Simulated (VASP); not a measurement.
# Mg2C (Fm-3m) in VASP: further runs

Mg2C is run at these levels: PBE; tasks: single point.

All numbers are computed with VASP 6.6.1; they aren't measurements. Logs are shortened: lines on timing, memory, paths and dates and some standing lists are left out, and cuts for length are marked.

## (1) The cell of the first run

The structure is cubic, space group Fm-3m (No. 225). The conventional cell has a = 5.422 Å, b = 5.422 Å, c = 5.422 Å, α = 90.00°, β = 90.00°, γ = 90.00°. Within 3.1 Å of C (site symmetry m-3m) lie 8 Mg at 2.35 Å. Mg (site symmetry -43m) has 4 C at 2.35 Å and 6 Mg at 2.71 Å within 3.1 Å.

## (2) Single point, PBE

INCAR

```
SYSTEM = Mg2C
  ALGO = Normal
  EDIFF = 1E-6
  ENCUT = 600
  GGA = PE
  GGA_COMPAT = .False.
  ISIF = 2
  ISMEAR = 0
  ISYM = 0
  LASPH = .True.
  LCHARG = .False.
  LREAL = .False.
  LWAVE = .False.
  NBANDS = 11
  NELM = 120
  PREC = Accurate
  SIGMA = 0.01
```

KPOINTS

```
k-points
0
Gamma
  6 6 6
  0 0 0
```

POSCAR

```
Mg2C
1.0
    0.0000000000      2.7109426181      2.7109426181
    2.7109426181      0.0000000000      2.7109426181
    2.7109426181      2.7109426181      0.0000000000
C Mg
1 2
Direct
    0.0000000000      0.0000000000      0.0000000000
    0.2500000000      0.2500000000      0.2500000000
    0.7500000000      0.7500000000      0.7500000000
```

Potentials or basis: VASP PAW PBE potentials, release 64 (C, Mg).

Started as:

```
$ cat potpaw_PBE.64/C/POTCAR potpaw_PBE.64/Mg/POTCAR > POTCAR
$ mpirun -np 1 vasp_std > vasp.out
```

OUTCAR:

```text
SYSTEM = Mg2C
   EDIFF = 1E-6
   ENCUT = 600
   GGA = PE
   ISIF = 2
   ISMEAR = 0
   ISYM = 0
   LASPH = .True.
   LREAL = .False.
   NELM = 120
   PREC = Accurate

 ion  position               nearest neighbor table
   1  0.000  0.000  0.000-   3 2.35   3 2.35   3 2.35   2 2.35   3 2.35   2 2.35   2 2.35   2 2.35

   2  0.250  0.250  0.250-   1 2.35   1 2.35   1 2.35   1 2.35   3 2.71   3 2.71   3 2.71   3 2.71
                             3 2.71   3 2.71
   3  0.750  0.750  0.750-   1 2.35   1 2.35   1 2.35   1 2.35   2 2.71   2 2.71   2 2.71   2 2.71
                             2 2.71   2 2.71

IMPORTANT INFORMATION: All symmetrisations will be switched off!
NOSYMM: (Re-)initialisation of all symmetry stuff for point group C_1.

----------------------------------------------------------------------------------------

                                     Primitive cell

  volume of cell :      39.8466

  direct lattice vectors                    reciprocal lattice vectors
     0.000000000  2.710942618  2.710942618    -0.184437692  0.184437692  0.184437692
     2.710942618  0.000000000  2.710942618     0.184437692 -0.184437692  0.184437692
     2.710942618  2.710942618  0.000000000     0.184437692  0.184437692 -0.184437692

  length of vectors
     3.833851817  3.833851817  3.833851817     0.319455454  0.319455454  0.319455454

  position of ions in fractional coordinates (direct lattice)
     0.000000000  0.000000000  0.000000000
     0.250000000  0.250000000  0.250000000
     0.750000000  0.750000000  0.750000000

  ion indices of the primitive-cell ions
   primitive index   ion index
                 1           1
                 2           2
                 3           3

----------------------------------------------------------------------------------------

 KPOINTS: k-points

Automatic generation of k-mesh.
 Grid dimensions read from file:
 generate k-points for:    6    6    6

 Generating k-lattice:

  Cartesian coordinates                     Fractional coordinates (reciprocal lattice)
    -0.030739615  0.030739615  0.030739615     0.166666667  0.000000000  0.000000000
     0.030739615 -0.030739615  0.030739615     0.000000000  0.166666667  0.000000000
     0.030739615  0.030739615 -0.030739615     0.000000000  0.000000000  0.166666667

  Length of vectors
     0.053242576  0.053242576  0.053242576

  Shift w.r.t. Gamma in fractional coordinates (k-lattice)
     0.000000000  0.000000000  0.000000000

 Subroutine IBZKPT returns following result:
 ===========================================

 Found    112 irreducible k-points:

 Following reciprocal coordinates:
            Coordinates               Weight
  0.000000  0.000000  0.000000      1.000000
  0.166667  0.000000  0.000000      2.000000
  0.000000  0.166667  0.000000      2.000000
  0.000000  0.000000  0.166667      2.000000
  0.166667  0.166667  0.166667      2.000000
  0.333333  0.000000  0.000000      2.000000
[... 16 lines left out ...]
  0.166667 -0.166667 -0.166667      2.000000
  0.333333  0.333333  0.166667      2.000000
 [... further k-points ...]
   k-points           NKPTS =    112   k-points in BZ     NKDIM =    112   number of bands    NBANDS=     11
   number of dos      NEDOS =    301   number of ions     NIONS =      3
   total plane-waves  NPLWV =  32768
   dimension x,y,z NGX =    32 NGY =   32 NGZ =   32
   dimension x,y,z NGXF=    64 NGYF=   64 NGZF=   64
   ions per type =               1   2
   NGX,Y,Z   is equivalent  to a cutoff of  13.88, 13.88, 13.88 a.u.
   NGXF,Y,Z  is equivalent  to a cutoff of  27.75, 27.75, 27.75 a.u.
 SYSTEM =  Mg2C
   PREC   = accura    normal or accurate (medium, high low for compatibility)
   ISTART =      0    job   : 0-new  1-cont  2-samecut
   ICHARG =      2    charge: 1-file 2-atom 10-const
   ISPIN  =      1    spin polarized calculation?
   LNONCOLLINEAR =      F non collinear calculations
   LSORBIT =      F    spin-orbit coupling
   LASPH  =      T    aspherical Exc in radial PAW
   ENCUT  =  600.0 eV  44.10 Ry    6.64 a.u.   7.66  7.66  7.66*2*pi/ulx,y,z
   NELM   =    120;   NELMIN=  2; NELMDL= -5     # of ELM steps
   EDIFF  = 0.1E-05   stopping-criterion for ELM
   LREAL  =      F    real-space projection
   EDIFFG = 0.1E-04   stopping-criterion for IOM
   NSW    =      0    number of steps for IOM
   IBRION =     -1    ionic relax: 0-MD 1-quasi-New 2-CG
   NFREE  =      0    steps in history (QN), initial steepest desc. (CG)
   ISIF   =      2    stress and relaxation
   ISYM   =      0    0-nonsym 1-usesym 2-fastsym
   POTIM  = 0.5000    time-step for ionic-motion
   TEBEG  =    0.0;   TEEND  =   0.0 temperature during run
   PSTRESS=    0.0 pullay stress
   NELECT =       8.0000    total number of electrons
   NUPDOWN=      -1.0000    fix difference up-down
   EMIN   =  10.00;   EMAX   =-10.00  energy-range for DOS
   EFERMI =   0.00;   METHOD = LEGACY
   ISMEAR =     0;   SIGMA  =   0.01  broadening in eV -4-tet -1-fermi 0-gaus
   EFERMI_NEDOS =   21; number of points for ismear=-14 and -15
   IALGO  =     38    algorithm
   IMIX   =      4    mixing-type and parameters
     AMIX     =   0.40;   BMIX     =  1.00
     AMIX_MAG =   1.60;   BMIX_MAG =  1.00
  volume/ion in A,a.u.               =      13.28        89.63
  Fermi-wavevector in a.u.,A,eV,Ry     =   0.958608  1.811507 12.502799  0.918930
  Thomas-Fermi vector in A             =   2.087731
   LORBIT       =      0    0 simple, 1 ext, 2 COOP (PROOUT), +10 PAW based schemes
   GGA     = PE    functional components
   LHFCALC =     F    Hartree Fock is set to
   AEXX    =    0.0000 exact exchange contribution
   IVDW    =     0    specifies the selected vdW correction
   LEPSILON=     F    determine dielectric tensor
   LRPA    =     F    only Hartree local field effects (RPA)
 non-spin polarized calculation
 Gauss-broadening in eV      SIGMA  =   0.01
  energy-cutoff  :      600.00
  volume of cell :       39.85
 maximum number of plane-waves:      1363
 NGX is ok and might be reduce to    32

 number of electron       8.0000000 magnetization

 Free energy of the ion-electron system (eV)
  ---------------------------------------------------
  ext. energy  EPLUGINS =         0.00000000
  ---------------------------------------------------
  free energy    TOTEN  =       -11.47595012 eV

  energy without entropy =      -11.47595012  energy(sigma->0) =      -11.47595012

 E-fermi :   3.8337     XC(G=0):  -9.9397

 val. band max:        3.7630247602   @ k =   0.0000   0.0000   0.0000
 cond. band min:       4.4936093133   @ k =   0.5000   0.0000   0.5000
 fundamental gap:      0.7305845532
 Fermi energy:         3.8336553673

 k-point     1 :       0.0000    0.0000    0.0000
  band No.  band energies     occupation
      1      -6.9370      2.00000
      2       3.7630      2.00000
      3       3.7630      2.00000
      4       3.7630      2.00000
      5       5.2559      0.00000
      6      10.3721      0.00000
      7      10.3721      0.00000
      8      10.3721      0.00000
      9      13.4317      0.00000
     10      13.4317      0.00000
     11      14.4242      0.00000

 k-point     2 :       0.1667    0.0000    0.0000
  band No.  band energies     occupation
      1      -6.6482      2.00000
      2       2.0603      2.00000
      3       3.6413      2.00000
      4       3.6413      2.00000
      5       6.4911      0.00000
      6      10.1621      0.00000
      7      10.5499      0.00000
      8      10.5499      0.00000
      9      12.2261      0.00000
     10      12.2261      0.00000
     11      13.9193      0.00000

 k-point     3 :       0.0000    0.1667    0.0000
  band No.  band energies     occupation
      1      -6.6482      2.00000
      2       2.0603      2.00000
      3       3.6413      2.00000
      4       3.6413      2.00000
      5       6.4911      0.00000
      6      10.1621      0.00000
      7      10.5499      0.00000
      8      10.5499      0.00000
      9      12.2261      0.00000
     10      12.2261      0.00000
     11      13.9193      0.00000

 k-point     4 :       0.0000    0.0000    0.1667
  band No.  band energies     occupation
      1      -6.6482      2.00000
      2       2.0603      2.00000
      3       3.6413      2.00000
      4       3.6413      2.00000
      5       6.4911      0.00000
      6      10.1621      0.00000
      7      10.5499      0.00000
      8      10.5499      0.00000
      9      12.2261      0.00000
     10      12.2261      0.00000
     11      13.9193      0.00000

 k-point     5 :       0.1667    0.1667    0.1667
  band No.  band energies     occupation
      1      -6.6482      2.00000
      2       2.0603      2.00000
      3       3.6413      2.00000
      4       3.6413      2.00000
      5       6.4911      0.00000
      6      10.1621      0.00000
      7      10.5499      0.00000
      8      10.5499      0.00000
      9      12.2261      0.00000
     10      12.2261      0.00000
     11      13.9193      0.00000
[... 211 lines left out ...]
 k-point    21 :       0.3333    0.1667    0.3333
  band No.  band energies     occupation
      1      -5.9641      2.00000
      2       0.6661      2.00000
      3       2.8816      2.00000
      4       2.9841      2.00000
      5       7.0745      0.00000
      6       9.3071      0.00000
      7       9.7818      0.00000
      8      11.0307      0.00000
      9      12.2060      0.00000
     10      14.5931      0.00000
     11      15.5357      0.00000

 k-point    22 :       0.1667    0.3333    0.0000
  band No.  band energies     occupation
      1      -5.9641      2.00000
      2       0.6661      2.00000
      3       2.8816      2.00000
      4       2.9841      2.00000
      5       7.0745      0.00000
      6       9.3071      0.00000
      7       9.7818      0.00000
      8      11.0307      0.00000
      9      12.2060      0.00000
     10      14.5931      0.00000
     11      15.5357      0.00000

 k-point    23 :       0.1667   -0.1667   -0.1667
  band No.  band energies     occupation
      1      -5.9641      2.00000
      2       0.6661      2.00000
      3       2.8816      2.00000
      4       2.9841      2.00000
      5       7.0745      0.00000
      6       9.3071      0.00000
      7       9.7818      0.00000
      8      11.0307      0.00000
      9      12.2060      0.00000
     10      14.5931      0.00000
     11      15.5357      0.00000

 k-point    24 :       0.3333    0.3333    0.1667
  band No.  band energies     occupation
      1      -5.9641      2.00000
      2       0.6661      2.00000
      3       2.8816      2.00000
      4       2.9841      2.00000
      5       7.0745      0.00000
      6       9.3071      0.00000
      7       9.7818      0.00000
      8      11.0307      0.00000
      9      12.2060      0.00000
     10      14.5931      0.00000
     11      15.5357      0.00000

 [... further k-points ...]
[... 5 lines left out ...]
  --------------------------------------------------------------------------------------
  -------------------------------------------------------------------------------------
  Total        0.4267426      0.4267400      0.4267414      0.0000003     -0.0000073     -0.0000013
  in kB       17.1587477     17.1586448     17.1587018      0.0000134     -0.0002933     -0.0000506
  external PRESSURE =      17.1586981 kB  Pullay stress =       0.0000000 kB

 VOLUME and BASIS-vectors are now :
 -----------------------------------------------------------------------------
  energy-cutoff  :      600.00
  volume of cell :       39.85
      direct lattice vectors                 reciprocal lattice vectors
     0.000000000  2.710942618  2.710942618    -0.184437692  0.184437692  0.184437692
     2.710942618  0.000000000  2.710942618     0.184437692 -0.184437692  0.184437692
     2.710942618  2.710942618  0.000000000     0.184437692  0.184437692 -0.184437692

 POSITION                                       TOTAL-FORCE (eV/Angst)
 -----------------------------------------------------------------------------------
      0.00000      0.00000      0.00000         0.000001      0.000001     -0.000002
      1.35547      1.35547      1.35547        -0.000000     -0.000000      0.000001
      4.06641      4.06641      4.06641        -0.000000     -0.000001      0.000001
 -----------------------------------------------------------------------------------
    total drift:                                0.000001      0.000001     -0.000003

  FREE ENERGIE OF THE ION-ELECTRON SYSTEM (eV)
  ---------------------------------------------------
  free  energy   TOTEN  =       -11.4759501217 eV

  energy  without entropy=      -11.4759501217  energy(sigma->0) =      -11.47595012
```

It took 27 s on 1 thread of Intel Xeon 8481C, shared host; peak memory 0.22 GiB.

What came out:

```yaml
Free_energy: -11.4760 eV
Pressure: 1.7 GPa
Band_gap_on_the_k_mesh: 0.73 eV (least direct gap 1.49 eV)
```

Caveat: the structure was generated, so it needn't be the stable form of Mg2C; semilocal functionals underestimate gaps, and a narrow one can read as zero. A k mesh can miss the band edges.

[end of part 1 of 2]
